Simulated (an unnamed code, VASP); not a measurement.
# Two plane-wave programs on AlN

File INCAR:

```
ALGO = Normal ; EDIFF = 1E-6
EDIFFG = -0.01 ; ENCUT = 520
GGA = PE ; IBRION = 2
ISIF = 2 ; ISMEAR = 0
LASPH = T ; LCHARG = F
LREAL = F ; LWAVE = F
NELM = 100 ; NSW = 50
PREC = Accurate ; SIGMA = 0.05
```

Contents of KPOINTS:

```
k-points
0
Gamma
  9 9 6
```

POSCAR

```
AlN
1.0
    3.1298889828      0.0000000000     -0.2347416737
   -1.5649444914      2.7105633702      0.1173708369
   -0.3762717222      0.0000000000      4.9166171702
Al N
2 2
Direct
    0.3333333333      0.6666666667      0.0017290859
    0.6666666667      0.3333333333      0.5017290859
    0.3333333333      0.6666666667      0.3832709141
    0.6666666667      0.3333333333      0.8832709141
```

Input for the unnamed code:

```yaml
crystal:
  lattice:
    - [3.1298889828, 0.0, -0.2347416737]
    - [-1.5649444914, 2.7105633702, 0.1173708369]
    - [-0.3762717222, 0.0, 4.9166171702]
  atoms:
    - { symbol: Al, position: [0.3333333333, 0.6666666667, 0.0017290859] }
    - { symbol: Al, position: [0.6666666667, 0.3333333333, 0.5017290859] }
    - { symbol: "N", position: [0.3333333333, 0.6666666667, 0.3832709141] }
    - { symbol: "N", position: [0.6666666667, 0.3333333333, 0.8832709141] }
basis:
  ecutwfc: 520.0
kpoints:
  mp_grid: { grid: [9, 9, 6] }
hamiltonian:
  xc: pbe
  pseudopotentials: { kind: paw, paw: { folder: soft_1 } }
scf:
  occupations: { method: gaussian, width: 0.05 }
output:
  forces: true
  stress: true
  eigenvalues: true
  write_density: true
  write_potential: true
  elf: true
  volumetric_format: npy
relax:
  adjacent_minimum: "off"
  f_tol: 0.01
  max_steps: 30
```

Change from the starting cell: engineering shear strain xz -0.1500, normal strain along z -0.0200.

Alike in both runs: task relaxation of the atoms; functional PBE; k mesh 9 × 9 × 6; occupations gaussian, width 0.05 eV; no spin polarisation.

|  | VASP | unnamed code |
| --- | --- | --- |
| version | VASP 6.6.1 | unnamed code |
| potentials or method | VASP PAW PBE potentials, release 64 (Al, N) | scalar-relativistic, plane waves, PAW |
| plane-wave cutoff (eV) | 520 | 520 |
| valence electrons in the cell | 16 | 16 |

|  | VASP | unnamed code | unnamed code less VASP |
| --- | --- | --- | --- |
| gap on the k mesh at the Fermi level, each at its own relaxed structure (eV) | 3.49 | 3.49 | -0.007 |

The unnamed code's warnings: stress scf threshold loose.

Cost of the runs:

- unnamed code: 72 s of wall time on 1 thread of an Arm Neoverse N1, started by `dft run input.yaml --threads 1 --pin off --max-ram 2048MiB --backend cpu --events-out ev --progress --plain --runs-dir out`.

Each time is that of a single run on a host shared with other jobs, which can slow it. The unnamed code's time covers its whole relaxation, of 4 steps. The unnamed code was a development build.
